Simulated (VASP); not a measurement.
# Ga2Sn2O3 (P4/mmm) in VASP: single point with PBE

Aim: the single point of Ga2Sn2O3 with PBE.

Everything below comes from runs of VASP 6.6.1. Logs are shortened: lines on timing, memory, paths and dates and some standing lists are left out, and cuts for length are marked.

**1. The cell of the first run**

The structure is tetragonal, space group P4/mmm (No. 123). The conventional cell has a = 4.177 Å, b = 4.177 Å, c = 10.371 Å, α = 90.00°, β = 90.00°, γ = 90.00°. Within 2.8 Å of Ga (site symmetry mmm) lie 2 O at 2.09 Å. Sn (site symmetry 4mm) has 1 O at 1.90 Å within 2.5 Å. Within 3.9 Å of O (site symmetry 4/mmm) lie 4 O at 2.95 Å and 8 Sn at 3.51 Å. Within 2.8 Å of O (site symmetry 4/mmm) lie 4 Ga at 2.09 Å. Within 2.5 Å of O (site symmetry 4/mmm) lie 2 Sn at 1.90 Å.

The cell was generated, and may not be a known phase.

**2. Single point, PBE**

The input, INCAR:

```
SYSTEM = Ga2Sn2O3
PREC     = Accurate       ! precision mode
ENCUT    = 600            ! plane-wave cutoff, eV
EDIFF    = 1E-6           ! SCF threshold, eV
ISMEAR   = 0              ! smearing method
SIGMA    = 0.15           ! smearing width, eV
LREAL    = .False.        ! projectors in reciprocal space
LASPH    = .True.         ! aspherical terms in the spheres
NELM     = 120            ! most SCF steps
ALGO     = Normal         ! electronic algorithm
ISIF     = 2              ! what is computed and relaxed
LWAVE    = .False.        ! write WAVECAR
LCHARG   = .False.        ! write CHGCAR
GGA      = PE             ! functional
NBANDS   = 45             ! bands
GGA_COMPAT= .False.
```

The input, KPOINTS:

```
regular mesh
0
Gamma
  3 3 2
  0 0 0
```

The input, POSCAR:

```
Ga2Sn2O3
1.0
    4.1772780014      0.0000000000      0.0000000000
    0.0000000000      4.1772780014      0.0000000000
    0.0000000000      0.0000000000     10.3709591511
Ga Sn O
2 2 3
Direct
    0.5000000000      0.0000000000      0.0000000000
    0.0000000000      0.5000000000      0.0000000000
    0.0000000000      0.0000000000      0.3166263248
    0.0000000000      0.0000000000      0.6833736752
    0.5000000000      0.5000000000      0.5000000000
    0.0000000000      0.0000000000      0.0000000000
    0.0000000000      0.0000000000      0.5000000000
```

Potentials or basis: VASP PAW PBE potentials, release 64 (Ga_d, Sn_d, O).

Run with:

```
$ cat potpaw_PBE.64/Ga_d/POTCAR potpaw_PBE.64/Sn_d/POTCAR potpaw_PBE.64/O/POTCAR > POTCAR
$ mpirun -np 1 vasp_std > vasp.out
```

OUTCAR:

```text
SYSTEM = Ga2Sn2O3
   PREC = Accurate
   ENCUT = 600
   EDIFF = 1E-6
   ISMEAR = 0
   LREAL = .False.
   LASPH = .True.
   NELM = 120
   ISIF = 2
   GGA = PE

 ion  position               nearest neighbor table
   1  0.500  0.000  0.000-   6 2.09   6 2.09
   2  0.000  0.500  0.000-   6 2.09   6 2.09
   3  0.000  0.000  0.317-   7 1.90
   4  0.000  0.000  0.683-   7 1.90
   5  0.500  0.500  0.500-
   6  0.000  0.000  0.000-   1 2.09   2 2.09   2 2.09   1 2.09
   7  0.000  0.000  0.500-   3 1.90   4 1.90

  LATTYP: Found a simple tetragonal cell.
 ALAT       =     4.1772780014
 C/A-ratio  =     2.4827074348

  Lattice vectors:

 A1 = (   4.1772780014,   0.0000000000,   0.0000000000)
 A2 = (   0.0000000000,   4.1772780014,   0.0000000000)
 A3 = (   0.0000000000,   0.0000000000,  10.3709591511)

Analysis of symmetry for initial positions (statically):
=====================================================================
 Subroutine PRICEL returns:
 Original cell was already a primitive cell.

 Routine SETGRP: Setting up the symmetry group for a
 simple tetragonal supercell.

 Subroutine GETGRP returns: Found 16 space group operations
 (whereof 16 operations were pure point group operations)
 out of a pool of 16 trial point group operations.

The static configuration has the point symmetry D_4h.

Analysis of symmetry for dynamics (positions and initial velocities):
=====================================================================
 Subroutine PRICEL returns:
 Original cell was already a primitive cell.

 Routine SETGRP: Setting up the symmetry group for a
 simple tetragonal supercell.

 Subroutine GETGRP returns: Found 16 space group operations
 (whereof 16 operations were pure point group operations)
 out of a pool of 16 trial point group operations.

The dynamic configuration has the point symmetry D_4h.

 Subroutine INISYM returns: Found 16 space group operations
 (whereof 16 operations are pure point group operations),
 and found     1 'primitive' translations

----------------------------------------------------------------------------------------

                                     Primitive cell

  volume of cell :     180.9696

  direct lattice vectors                    reciprocal lattice vectors
     4.177278001  0.000000000  0.000000000     0.239390340  0.000000000  0.000000000
     0.000000000  4.177278001  0.000000000     0.000000000  0.239390340  0.000000000
     0.000000000  0.000000000 10.370959151     0.000000000  0.000000000  0.096423097

  length of vectors
     4.177278001  4.177278001 10.370959151     0.239390340  0.239390340  0.096423097

  position of ions in fractional coordinates (direct lattice)
     0.500000000  0.000000000  0.000000000
     0.000000000  0.500000000  0.000000000
     0.000000000  0.000000000  0.316626325
     0.000000000  0.000000000  0.683373675
     0.500000000  0.500000000  0.500000000
     0.000000000  0.000000000  0.000000000
     0.000000000  0.000000000  0.500000000

  ion indices of the primitive-cell ions
   primitive index   ion index
                 1           1
                 2           2
                 3           3
                 4           4
                 5           5
                 6           6
                 7           7

----------------------------------------------------------------------------------------

 KPOINTS: regular mesh

Automatic generation of k-mesh.
 Grid dimensions read from file:
 generate k-points for:    3    3    2

 Generating k-lattice:

  Cartesian coordinates                     Fractional coordinates (reciprocal lattice)
     0.079796780  0.000000000  0.000000000     0.333333333  0.000000000  0.000000000
     0.000000000  0.079796780  0.000000000     0.000000000  0.333333333  0.000000000
     0.000000000  0.000000000  0.048211548     0.000000000  0.000000000  0.500000000

  Length of vectors
     0.079796780  0.079796780  0.048211548

  Shift w.r.t. Gamma in fractional coordinates (k-lattice)
     0.000000000  0.000000000  0.000000000

 Subroutine IBZKPT returns following result:
 ===========================================

 Found      6 irreducible k-points:

 Following reciprocal coordinates:
            Coordinates               Weight
  0.000000  0.000000  0.000000      1.000000
  0.333333  0.000000  0.000000      4.000000
  0.333333  0.333333  0.000000      4.000000
  0.000000  0.000000  0.500000      1.000000
  0.333333  0.000000  0.500000      4.000000
  0.333333  0.333333  0.500000      4.000000
   k-points           NKPTS =      6   k-points in BZ     NKDIM =      6   number of bands    NBANDS=     45
   number of dos      NEDOS =    301   number of ions     NIONS =      7
   total plane-waves  NPLWV = 108864
   dimension x,y,z NGX =    36 NGY =   36 NGZ =   84
   dimension x,y,z NGXF=    72 NGYF=   72 NGZF=  168
   ions per type =               2   2   3
   NGX,Y,Z   is equivalent  to a cutoff of  14.33, 14.33, 13.47 a.u.
   NGXF,Y,Z  is equivalent  to a cutoff of  28.65, 28.65, 26.93 a.u.
 SYSTEM =  Ga2Sn2O3
   PREC   = accura    normal or accurate (medium, high low for compatibility)
   ISTART =      0    job   : 0-new  1-cont  2-samecut
   ICHARG =      2    charge: 1-file 2-atom 10-const
   ISPIN  =      1    spin polarized calculation?
   LNONCOLLINEAR =      F non collinear calculations
   LSORBIT =      F    spin-orbit coupling
   LASPH  =      T    aspherical Exc in radial PAW
   ENCUT  =  600.0 eV  44.10 Ry    6.64 a.u.   8.34  8.34 20.71*2*pi/ulx,y,z
   NELM   =    120;   NELMIN=  2; NELMDL= -5     # of ELM steps
   EDIFF  = 0.1E-05   stopping-criterion for ELM
   LREAL  =      F    real-space projection
   EDIFFG = 0.1E-04   stopping-criterion for IOM
   NSW    =      0    number of steps for IOM
   IBRION =     -1    ionic relax: 0-MD 1-quasi-New 2-CG
   NFREE  =      0    steps in history (QN), initial steepest desc. (CG)
   ISIF   =      2    stress and relaxation
   ISYM   =      2    0-nonsym 1-usesym 2-fastsym
   POTIM  = 0.5000    time-step for ionic-motion
   TEBEG  =    0.0;   TEEND  =   0.0 temperature during run
   PSTRESS=    0.0 pullay stress
   NELECT =      72.0000    total number of electrons
   NUPDOWN=      -1.0000    fix difference up-down
   EMIN   =  10.00;   EMAX   =-10.00  energy-range for DOS
   EFERMI =   0.00;   METHOD = LEGACY
   ISMEAR =     0;   SIGMA  =   0.15  broadening in eV -4-tet -1-fermi 0-gaus
   EFERMI_NEDOS =   21; number of points for ismear=-14 and -15
   IALGO  =     38    algorithm
   IMIX   =      4    mixing-type and parameters
     AMIX     =   0.40;   BMIX     =  1.00
     AMIX_MAG =   1.60;   BMIX_MAG =  1.00
  volume/ion in A,a.u.               =      25.85       174.46
  Fermi-wavevector in a.u.,A,eV,Ry     =   1.204066  2.275356 19.725398  1.449776
  Thomas-Fermi vector in A             =   2.339802
   LORBIT       =      0    0 simple, 1 ext, 2 COOP (PROOUT), +10 PAW based schemes
   GGA     = PE    functional components
   LHFCALC =     F    Hartree Fock is set to
   AEXX    =    0.0000 exact exchange contribution
   IVDW    =     0    specifies the selected vdW correction
   LEPSILON=     F    determine dielectric tensor
   LRPA    =     F    only Hartree local field effects (RPA)
 non-spin polarized calculation
 Gauss-broadening in eV      SIGMA  =   0.15
  energy-cutoff  :      600.00
  volume of cell :      180.97
 maximum number of plane-waves:      6085
 NGX is ok and might be reduce to    36

 number of electron      71.9999971 magnetization

 Free energy of the ion-electron system (eV)
  ---------------------------------------------------
  ext. energy  EPLUGINS =         0.00000000
  ---------------------------------------------------
  free energy    TOTEN  =       -26.58607222 eV

  energy without entropy =      -26.43246019  energy(sigma->0) =      -26.50926620

 E-fermi :   2.1727     XC(G=0):  -8.3949

 val. band max:        2.1500078779   @ k =   0.3333   0.0000   0.5000
 cond. band min:       2.1762351900   @ k =   0.3333   0.3333   0.0000
 fundamental gap:      0.0262273121
 Fermi energy:         2.1726644793

 k-point     1 :       0.0000    0.0000    0.0000
  band No.  band energies     occupation
      1     -20.0294      2.00000
      2     -19.5511      2.00000
      3     -19.5505      2.00000
      4     -19.5292      2.00000
      5     -19.5287      2.00000
      6     -19.4990      2.00000
[... 37 lines left out ...]
     44       6.4582      0.00000
     45       6.4989      0.00000

 k-point     2 :       0.3333    0.0000    0.0000
  band No.  band energies     occupation
      1     -20.0271      2.00000
      2     -19.5431      2.00000
      3     -19.5429      2.00000
      4     -19.5318      2.00000
      5     -19.5312      2.00000
      6     -19.4960      2.00000
[... 37 lines left out ...]
     44       6.0005      0.00000
     45       6.4309      0.00000

 k-point     3 :       0.3333    0.3333    0.0000
  band No.  band energies     occupation
      1     -20.0250      2.00000
      2     -19.5350      2.00000
      3     -19.5347      2.00000
      4     -19.5345      2.00000
      5     -19.5340      2.00000
      6     -19.4938      2.00000
[... 37 lines left out ...]
     44       6.4842      0.00000
     45       7.6550      0.00000

 k-point     4 :       0.0000    0.0000    0.5000
  band No.  band energies     occupation
      1     -20.0290      2.00000
      2     -19.5511      2.00000
      3     -19.5505      2.00000
      4     -19.5292      2.00000
      5     -19.5287      2.00000
      6     -19.4996      2.00000
[... 37 lines left out ...]
     44       6.4718      0.00000
     45       6.7522      0.00000

 k-point     5 :       0.3333    0.0000    0.5000
  band No.  band energies     occupation
      1     -20.0267      2.00000
      2     -19.5431      2.00000
      3     -19.5429      2.00000
      4     -19.5318      2.00000
      5     -19.5312      2.00000
      6     -19.4966      2.00000
[... 37 lines left out ...]
     44       5.8047      0.00000
     45       7.5495      0.00000

 k-point     6 :       0.3333    0.3333    0.5000
  band No.  band energies     occupation
      1     -20.0246      2.00000
      2     -19.5350      2.00000
      3     -19.5347      2.00000
      4     -19.5345      2.00000
      5     -19.5340      2.00000
      6     -19.4944      2.00000
[... 37 lines left out ...]
     44       7.3048      0.00000
     45       7.7776      0.00000

------------------------ aborting loop because EDIFF is reached ----------------------------------------

  FORCE on cell =-STRESS in cart. coord.  units (eV):
  Direction    XX          YY          ZZ          XY          YZ          ZX
  --------------------------------------------------------------------------------------
  -------------------------------------------------------------------------------------
  Total       -0.0251706     -0.0251706      0.6552898      0.0000000     -0.0000000      0.0000000
  in kB       -0.2228431     -0.2228431      5.8014734      0.0000000     -0.0000000      0.0000000
  external PRESSURE =       1.7852624 kB  Pullay stress =       0.0000000 kB

 VOLUME and BASIS-vectors are now :
 -----------------------------------------------------------------------------
  energy-cutoff  :      600.00
  volume of cell :      180.97
      direct lattice vectors                 reciprocal lattice vectors
     4.177278001  0.000000000  0.000000000     0.239390340  0.000000000  0.000000000
     0.000000000  4.177278001  0.000000000     0.000000000  0.239390340  0.000000000
     0.000000000  0.000000000 10.370959151     0.000000000  0.000000000  0.096423097

 POSITION                                       TOTAL-FORCE (eV/Angst)
 -----------------------------------------------------------------------------------
      2.08864      0.00000      0.00000         0.000000     -0.000000      0.000000
      0.00000      2.08864      0.00000         0.000000     -0.000000      0.000000
      0.00000      0.00000      3.28372        -0.000000      0.000000     -0.098859
      0.00000      0.00000      7.08724         0.000000      0.000000      0.098859
      2.08864      2.08864      5.18548         0.000000     -0.000000      0.000000
      0.00000      0.00000      0.00000         0.000000     -0.000000      0.000000
      0.00000      0.00000      5.18548         0.000000     -0.000000      0.000000
 -----------------------------------------------------------------------------------
    total drift:                                0.000000      0.000000     -0.000000

  FREE ENERGIE OF THE ION-ELECTRON SYSTEM (eV)
  ---------------------------------------------------
  free  energy   TOTEN  =       -26.5860722197 eV

  energy  without entropy=      -26.4324601895  energy(sigma->0) =      -26.50926620
```

It took 80 s on 1 thread of Intel Xeon 8481C, shared host; peak memory 0.35 GiB.

Results:

```yaml
Free_energy: -26.5861 eV
Pressure: 0.2 GPa
Largest_force: 0.099 eV/Å
Band_gap_on_the_k_mesh: zero (bands 36 and 37 overlap by 0.04 eV)
```

Forces on the atoms (eV/Å):
```
Ga   0.000  0.000  0.000
Ga   0.000  0.000  0.000
Sn   0.000  0.000 -0.099
Sn   0.000  0.000  0.099
O    0.000  0.000  0.000
O    0.000  0.000  0.000
O    0.000  0.000  0.000
```

Stress tensor (GPa, compression positive):
```
-0.02  0.00  0.00
 0.00 -0.02  0.00
 0.00  0.00  0.58
```

Levels at points of the mesh, in eV from the Fermi level:
```
           k point  band 33  band 34  band 35  band 36  band 37  band 38  band 39  band 40
(0.00, 0.00, 0.00)    -1.15    -0.59     0.01     0.01     1.78     2.52     2.52     3.10
(0.00, 0.00, 0.50)    -1.15    -0.60     0.01     0.01     1.21     2.48     2.48     3.28
```

Caveat: the k points lie up to 0.50 Å⁻¹ apart; spin-orbit coupling is left out, which moves the levels of the heavy elements.

The gap in the log of VASP goes by the Fermi energy; the results here count the filled bands.